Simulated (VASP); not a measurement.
# C (P-1) in VASP: further runs

Runs on C. Level: LDA. Tasks: single point.

Everything below comes from runs of VASP 6.6.1. Logs are shortened: lines on timing, memory, paths and dates and some standing lists are left out, and cuts for length are marked.

**1. The cell of the first run**

The typed cell holds 2 atoms: a = 3.635 Å, b = 3.635 Å, c = 3.635 Å, α = 39.49°, β = 39.49°, γ = 39.49°.

**2. Single point, LDA (atom 1 (C) moved by (+0.300, -0.150) A along [1 1 0] and z)**

Contents of INCAR:

```
SYSTEM = C
PREC = Accurate
ENCUT = 520
EDIFF = 1E-7
ISMEAR = 0
SIGMA = 0.05
LREAL = .FALSE.
LASPH = .TRUE.
NELM = 80
ALGO = Normal
ISIF = 2
LWAVE = .FALSE.
LCHARG = .FALSE.
NBANDS = 11
```

Contents of KPOINTS:

```
regular mesh
0
G
  12 12 12
  0 0 0
```

Contents of POSCAR:

```
C
1.0
    1.2280263465      0.7090013417      3.3470108394
   -1.2280263465      0.7090013417      3.3470108394
    0.0000000000     -1.4180026834      3.3470108394
C
2
Direct
    0.2852988147      0.1125565645      0.0493285126
    0.8360000000      0.8360000000      0.8360000000
```

Potentials or basis: VASP PAW LDA potentials, release 64 (C).

Command:

```
$ cat potpaw_LDA.64/C/POTCAR > POTCAR
$ mpirun -np 1 vasp_std > vasp.out
```

OUTCAR:

```text
SYSTEM = C
   PREC = Accurate
   ENCUT = 520
   EDIFF = 1E-7
   ISMEAR = 0
   LREAL = .FALSE.
   LASPH = .TRUE.
   NELM = 80
   ISIF = 2

 ion  position               nearest neighbor table
   1  0.285  0.113  0.049-   2 1.15   2 1.54   2 1.66
   2  0.836  0.836  0.836-   1 1.15   1 1.54   1 1.66

  LATTYP: Found a trigonal (rhomboedric) cell.
 ALAT       =     3.6349983727
 COS(alpha) =     0.7717362630

  Lattice vectors:

 A1 = (   1.2280263465,   0.7090013417,   3.3470108394)
 A2 = (  -1.2280263465,   0.7090013417,   3.3470108394)
 A3 = (   0.0000000000,  -1.4180026834,   3.3470108394)

Analysis of symmetry for initial positions (statically):
=====================================================================
 Subroutine PRICEL returns:
 Original cell was already a primitive cell.

 Routine SETGRP: Setting up the symmetry group for a
 trigonal (rhombohedral) supercell.

 Subroutine GETGRP returns: Found  2 space group operations
 (whereof  1 operations were pure point group operations)
 out of a pool of 12 trial point group operations.

The static configuration has the point symmetry C_1 .
 The point group associated with its full space group is S_2 .

Analysis of symmetry for dynamics (positions and initial velocities):
=====================================================================
 Subroutine PRICEL returns:
 Original cell was already a primitive cell.

 Routine SETGRP: Setting up the symmetry group for a
 trigonal (rhombohedral) supercell.

 Subroutine GETGRP returns: Found  2 space group operations
 (whereof  1 operations were pure point group operations)
 out of a pool of 12 trial point group operations.

The dynamic configuration has the point symmetry C_1 .
 The point group associated with its full space group is S_2 .

 Subroutine INISYM returns: Found  2 space group operations
 (whereof  1 operations are pure point group operations),
 and found     1 'primitive' translations

----------------------------------------------------------------------------------------

                                     Primitive cell

  volume of cell :      17.4849

  direct lattice vectors                    reciprocal lattice vectors
     1.228026347  0.709001342  3.347010839     0.407157388  0.235072428  0.099591352
    -1.228026347  0.709001342  3.347010839    -0.407157388  0.235072428  0.099591352
     0.000000000 -1.418002683  3.347010839     0.000000000 -0.470144855  0.099591352

  length of vectors
     3.634998373  3.634998373  3.634998373     0.480577384  0.480577384  0.480577384

  position of ions in fractional coordinates (direct lattice)
     0.285298815  0.112556564  0.049328513
     0.836000000  0.836000000  0.836000000

  ion indices of the primitive-cell ions
   primitive index   ion index
                 1           1
                 2           2

----------------------------------------------------------------------------------------

 KPOINTS: regular mesh

Automatic generation of k-mesh.
 Grid dimensions read from file:
 generate k-points for:   12   12   12

 Generating k-lattice:

  Cartesian coordinates                     Fractional coordinates (reciprocal lattice)
     0.033929782  0.019589369  0.008299279     0.083333333  0.000000000  0.000000000
    -0.033929782  0.019589369  0.008299279     0.000000000  0.083333333  0.000000000
     0.000000000 -0.039178738  0.008299279     0.000000000  0.000000000  0.083333333

  Length of vectors
     0.040048115  0.040048115  0.040048115

  Shift w.r.t. Gamma in fractional coordinates (k-lattice)
     0.000000000  0.000000000  0.000000000

 Subroutine IBZKPT returns following result:
 ===========================================

 Found    868 irreducible k-points:

 Following reciprocal coordinates:
            Coordinates               Weight
  0.000000  0.000000  0.000000      1.000000
  0.083333 -0.000000  0.000000      2.000000
 -0.000000  0.083333  0.000000      2.000000
  0.000000  0.000000  0.083333      2.000000
  0.166667 -0.000000  0.000000      2.000000
 -0.000000  0.166667  0.000000      2.000000
[... 16 lines left out ...]
  0.166667  0.083333  0.000000      2.000000
 -0.166667  0.000000 -0.083333      2.000000
 [... further k-points ...]
   k-points           NKPTS =    868   k-points in BZ     NKDIM =    868   number of bands    NBANDS=     11
   number of dos      NEDOS =    301   number of ions     NIONS =      2
   total plane-waves  NPLWV =  21952
   dimension x,y,z NGX =    28 NGY =   28 NGZ =   28
   dimension x,y,z NGXF=    56 NGYF=   56 NGZF=   56
   ions per type =               2
   NGX,Y,Z   is equivalent  to a cutoff of  12.81, 12.81, 12.81 a.u.
   NGXF,Y,Z  is equivalent  to a cutoff of  25.61, 25.61, 25.61 a.u.
 SYSTEM =  C
   PREC   = accura    normal or accurate (medium, high low for compatibility)
   ISTART =      0    job   : 0-new  1-cont  2-samecut
   ICHARG =      2    charge: 1-file 2-atom 10-const
   ISPIN  =      1    spin polarized calculation?
   LNONCOLLINEAR =      F non collinear calculations
   LSORBIT =      F    spin-orbit coupling
   LASPH  =      T    aspherical Exc in radial PAW
   ENCUT  =  520.0 eV  38.22 Ry    6.18 a.u.   6.76  6.76  6.76*2*pi/ulx,y,z
   NELM   =     80;   NELMIN=  2; NELMDL= -5     # of ELM steps
   EDIFF  = 0.1E-06   stopping-criterion for ELM
   LREAL  =      F    real-space projection
   EDIFFG = 0.1E-05   stopping-criterion for IOM
   NSW    =      0    number of steps for IOM
   IBRION =     -1    ionic relax: 0-MD 1-quasi-New 2-CG
   NFREE  =      0    steps in history (QN), initial steepest desc. (CG)
   ISIF   =      2    stress and relaxation
   ISYM   =      2    0-nonsym 1-usesym 2-fastsym
   POTIM  = 0.5000    time-step for ionic-motion
   TEBEG  =    0.0;   TEEND  =   0.0 temperature during run
   PSTRESS=    0.0 pullay stress
   NELECT =       8.0000    total number of electrons
   NUPDOWN=      -1.0000    fix difference up-down
   EMIN   =  10.00;   EMAX   =-10.00  energy-range for DOS
   EFERMI =   0.00;   METHOD = LEGACY
   ISMEAR =     0;   SIGMA  =   0.05  broadening in eV -4-tet -1-fermi 0-gaus
   EFERMI_NEDOS =   21; number of points for ismear=-14 and -15
   IALGO  =     38    algorithm
   IMIX   =      4    mixing-type and parameters
     AMIX     =   0.40;   BMIX     =  1.00
     AMIX_MAG =   1.60;   BMIX_MAG =  1.00
  volume/ion in A,a.u.               =       8.74        59.00
  Fermi-wavevector in a.u.,A,eV,Ry     =   1.261490  2.383870 21.651724  1.591357
  Thomas-Fermi vector in A             =   2.394946
   LORBIT       =      0    0 simple, 1 ext, 2 COOP (PROOUT), +10 PAW based schemes
   GGA     = CA    functional components
   LHFCALC =     F    Hartree Fock is set to
   AEXX    =    0.0000 exact exchange contribution
   IVDW    =     0    specifies the selected vdW correction
   LEPSILON=     F    determine dielectric tensor
   LRPA    =     F    only Hartree local field effects (RPA)
 non-spin polarized calculation
 Gauss-broadening in eV      SIGMA  =   0.05
  energy-cutoff  :      520.00
  volume of cell :       17.48
 maximum number of plane-waves:       483
   NGX = 13   NGY = 13   NGZ = 13

 number of electron       8.0000000 magnetization

 Free energy of the ion-electron system (eV)
  ---------------------------------------------------
  ext. energy  EPLUGINS =         0.00000000
  ---------------------------------------------------
  free energy    TOTEN  =       -17.19630694 eV

  energy without entropy =      -17.19594372  energy(sigma->0) =      -17.19612533

 E-fermi :   4.9331     XC(G=0): -10.7722

 val. band max:        4.9322465658   @ k =   0.2500   0.2500   0.1667
 cond. band min:       4.9340590509   @ k =   0.0833   0.0833   0.0000
 fundamental gap:      0.0018124851
 Fermi energy:         4.9330980518

 k-point     1 :       0.0000    0.0000    0.0000
  band No.  band energies     occupation
      1     -14.9835      2.00000
      2      -2.1523      2.00000
      3      -1.6575      2.00000
      4       6.6051      0.00000
      5       7.5131      0.00000
      6       7.8222      0.00000
      7      14.9480      0.00000
      8      17.2696      0.00000
      9      20.7930      0.00000
     10      26.5253      0.00000
     11      27.9453      0.00000

 k-point     2 :       0.0833   -0.0000    0.0000
  band No.  band energies     occupation
      1     -14.8294      2.00000
      2      -2.1537      2.00000
      3      -1.8198      2.00000
      4       4.8646      1.94721
      5       7.9573      0.00000
      6       9.5789      0.00000
      7      14.8067      0.00000
      8      16.6548      0.00000
      9      20.3102      0.00000
     10      27.4117      0.00000
     11      28.5621      0.00000

 k-point     3 :      -0.0000    0.0833    0.0000
  band No.  band energies     occupation
      1     -14.8222      2.00000
      2      -2.1375      2.00000
      3      -1.7950      2.00000
      4       5.6043      0.00000
      5       7.6876      0.00000
      6       8.1177      0.00000
      7      15.6196      0.00000
      8      16.8611      0.00000
      9      20.9574      0.00000
     10      26.8110      0.00000
     11      27.4968      0.00000

 k-point     4 :       0.0000    0.0000    0.0833
  band No.  band energies     occupation
      1     -14.8188      2.00000
      2      -2.0667      2.00000
      3      -1.8039      2.00000
      4       4.9207      1.27402
      5       7.7938      0.00000
      6       8.7999      0.00000
      7      15.4791      0.00000
      8      16.9274      0.00000
      9      20.9502      0.00000
     10      26.9281      0.00000
     11      27.1496      0.00000

 k-point     5 :       0.1667   -0.0000    0.0000
  band No.  band energies     occupation
      1     -14.3724      2.00000
      2      -2.9844      2.00000
      3      -1.4116      2.00000
      4       3.0521      2.00000
      5       8.4938      0.00000
      6      11.9808      0.00000
      7      14.0926      0.00000
      8      15.6866      0.00000
      9      19.6848      0.00000
     10      27.3824      0.00000
     11      28.5648      0.00000
[... 211 lines left out ...]
 k-point    21 :      -0.0833    0.0000   -0.0833
  band No.  band energies     occupation
      1     -14.8157      2.00000
      2      -2.0884      2.00000
      3      -1.9124      2.00000
      4       5.6307      0.00000
      5       7.6730      0.00000
      6       8.2581      0.00000
      7      15.5733      0.00000
      8      16.8262      0.00000
      9      20.9098      0.00000
     10      26.8160      0.00000
     11      27.6559      0.00000

 k-point    22 :       0.0000    0.0833    0.0833
  band No.  band energies     occupation
      1     -14.8227      2.00000
      2      -2.2789      2.00000
      3      -1.7326      2.00000
      4       4.8511      1.97964
      5       7.9753      0.00000
      6       9.5972      0.00000
      7      14.8491      0.00000
      8      16.7181      0.00000
      9      20.3995      0.00000
     10      27.2775      0.00000
     11      28.2923      0.00000

 k-point    23 :       0.1667    0.0833    0.0000
  band No.  band energies     occupation
      1     -14.4966      2.00000
      2      -2.4740      2.00000
      3      -1.7612      2.00000
      4       3.1146      2.00000
      5       8.6103      0.00000
      6      11.0128      0.00000
      7      14.6336      0.00000
      8      16.2309      0.00000
      9      20.2504      0.00000
     10      26.3298      0.00000
     11      28.3571      0.00000

 k-point    24 :      -0.1667    0.0000   -0.0833
  band No.  band energies     occupation
      1     -14.5073      2.00000
      2      -2.6537      2.00000
      3      -1.7164      2.00000
      4       3.8618      2.00000
      5       8.6437      0.00000
      6       9.8147      0.00000
      7      14.6985      0.00000
      8      16.6402      0.00000
      9      20.1294      0.00000
     10      27.2043      0.00000
     11      28.2676      0.00000

 [... further k-points ...]

------------------------ aborting loop because EDIFF is reached ----------------------------------------

  FORCE on cell =-STRESS in cart. coord.  units (eV):
  Direction    XX          YY          ZZ          XY          YZ          ZX
  --------------------------------------------------------------------------------------
  -------------------------------------------------------------------------------------
  Total       11.2390392      2.9274698     -0.3793745      5.6099064      2.2234816      3.8006664
  in kB     1029.8563667    268.2501002    -34.7628645    514.0473036    203.7422128    348.2629092
  external PRESSURE =     421.1145341 kB  Pullay stress =       0.0000000 kB

 VOLUME and BASIS-vectors are now :
 -----------------------------------------------------------------------------
  energy-cutoff  :      520.00
  volume of cell :       17.48
      direct lattice vectors                 reciprocal lattice vectors
     1.228026347  0.709001342  3.347010839     0.407157388  0.235072428  0.099591352
    -1.228026347  0.709001342  3.347010839    -0.407157388  0.235072428  0.099591352
     0.000000000 -1.418002683  3.347010839     0.000000000 -0.470144855  0.099591352

 POSITION                                       TOTAL-FORCE (eV/Angst)
 -----------------------------------------------------------------------------------
      0.21213      0.21213      1.49673       -18.331535    -10.788926      0.783927
      0.00000      0.00000      8.39430        18.331535     10.788926     -0.783927
 -----------------------------------------------------------------------------------
    total drift:                                0.000000      0.000001     -0.000003

  FREE ENERGIE OF THE ION-ELECTRON SYSTEM (eV)
  ---------------------------------------------------
  free  energy   TOTEN  =       -17.1963069405 eV

  energy  without entropy=      -17.1959437196  energy(sigma->0) =      -17.19612533
```

Run time: 97 s. Hardware: 1 thread of Intel Xeon 6975P-C (Granite Rapids), shared host; peak memory 0.24 GiB.

What came out:

- Free energy: -17.1963 eV
- Pressure: 42.1 GPa
- Largest force: 21.285 eV/Å
- Band gap on the k mesh: zero (bands 4 and 5 overlap by 3.15 eV)

Forces on the atoms (eV/Å):
```
C   -18.332 -10.789   0.784
C    18.332  10.789  -0.784
```

Stress tensor (GPa, compression positive):
```
102.99  51.40  34.83
 51.40  26.83  20.37
 34.83  20.37  -3.48
```

Levels at points of the mesh, in eV from the Fermi level:
```
           k point  band 2  band 3  band 4  band 5  band 6  band 7
(0.00, 0.00, 0.00)   -7.09   -6.59    1.67    2.58    2.89   10.01
(0.50, 0.00, 0.00)  -13.16   -5.24   -1.98    0.19    8.07    9.68
(0.00, 0.50, 0.00)  -12.74   -5.60   -3.19    1.96    3.85   11.48
(0.00, 0.00, 0.50)  -12.09   -7.20   -3.74    3.03    5.16   11.79
(0.50, 0.50, 0.00)  -11.97   -7.20   -4.63    3.31    4.84   10.71
(0.50, 0.00, 0.50)  -12.63   -5.57   -4.16    2.09    3.62   11.25
(0.00, 0.50, 0.50)  -13.04   -5.31   -2.00   -1.46    7.67   11.98
(0.50, 0.50, 0.50)   -9.19   -6.54    1.68    2.57    8.84   10.28
```

Caveat: the cell differs from its parent crystal (atom 1 (C) moved by (+0.300, -0.150) A along [1 1 0] and z); the stress differs along the axes, from -3 to 103 GPa; forces of over 1 eV/Å act on the atoms, so gaps and moduli don't describe the material at rest.

**3. Single point, LDA (atom 1 (C) moved by (+0.300, +0.150) A along [1 1 0] and z)**

Contents of INCAR:

```
PREC = Accurate
ENCUT = 520
EDIFF = 1E-6
ISMEAR = 0
SIGMA = 0.05
LREAL = F
LASPH = T
NELM = 60
ALGO = Normal
ISIF = 2
LWAVE = F
LCHARG = T
LELF = T
LVHAR = T
NBANDS = 11
```

Contents of KPOINTS:

```
regular mesh
0
Gamma
  12 12 12
```

POSCAR, as its differences from that of step 2:

```diff
@@ -8,3 +8,3 @@
 Direct
-    0.2852988147      0.1125565645      0.0493285126
+    0.3151762201      0.1424339700      0.0792059181
     0.8360000000      0.8360000000      0.8360000000
```

Potentials or basis: VASP PAW LDA potentials, release 64 (C).

Command:

```
$ cat potpaw_LDA.64/C/POTCAR > POTCAR
$ mpirun -np 1 vasp_std > vasp.out
```

Run time: 1.8 min. Hardware: 1 thread of Intel Xeon 6975P-C (Granite Rapids), shared host; peak memory 0.24 GiB.

It converged, with:

* Free energy: -17.2428 eV
* Pressure: 47.8 GPa
* Largest force: 23.217 eV/Å
* Band gap on the k mesh: zero (bands 4 and 5 overlap by 2.36 eV)

Forces on the atoms (eV/Å):
```
C   -20.028 -11.740  -0.340
C    20.028  11.740   0.340
```

Stress tensor (GPa, compression positive):
```
115.93  58.02 -17.16
 58.02  28.60 -10.11
-17.16 -10.11  -1.07
```

Levels at points of the mesh, in eV from the Fermi level:
```csv
k point,band 1,band 2,band 3,band 4,band 5,band 6,band 7,band 8
"(0.00, 0.00, 0.00)",-20.00,-7.29,-6.97,1.53,2.44,3.40,10.29,12.01
"(0.50, 0.00, 0.00)",-15.94,-13.26,-5.48,-1.65,-0.25,7.97,10.84,11.17
"(0.00, 0.50, 0.00)",-15.66,-12.89,-5.83,-3.58,3.09,3.85,10.49,12.07
"(0.00, 0.00, 0.50)",-15.62,-12.24,-7.52,-4.10,4.49,5.17,10.27,12.22
"(0.50, 0.50, 0.00)",-15.52,-12.14,-7.54,-4.62,2.85,4.88,13.19,13.97
"(0.50, 0.00, 0.50)",-15.56,-12.79,-5.85,-4.07,1.68,3.62,13.60,13.73
"(0.00, 0.50, 0.50)",-15.88,-13.13,-5.55,-2.42,-0.82,7.55,12.24,13.30
"(0.50, 0.50, 0.50)",-19.69,-9.28,-6.93,1.54,2.40,9.06,10.42,11.55
```

Caveat: the cell differs from its parent crystal (atom 1 (C) moved by (+0.300, +0.150) A along [1 1 0] and z); the stress differs along the axes, from -1 to 116 GPa; forces of over 1 eV/Å act on the atoms, so gaps and moduli don't describe the material at rest.

The gap in the log of VASP goes by the Fermi energy; the results here count the filled bands.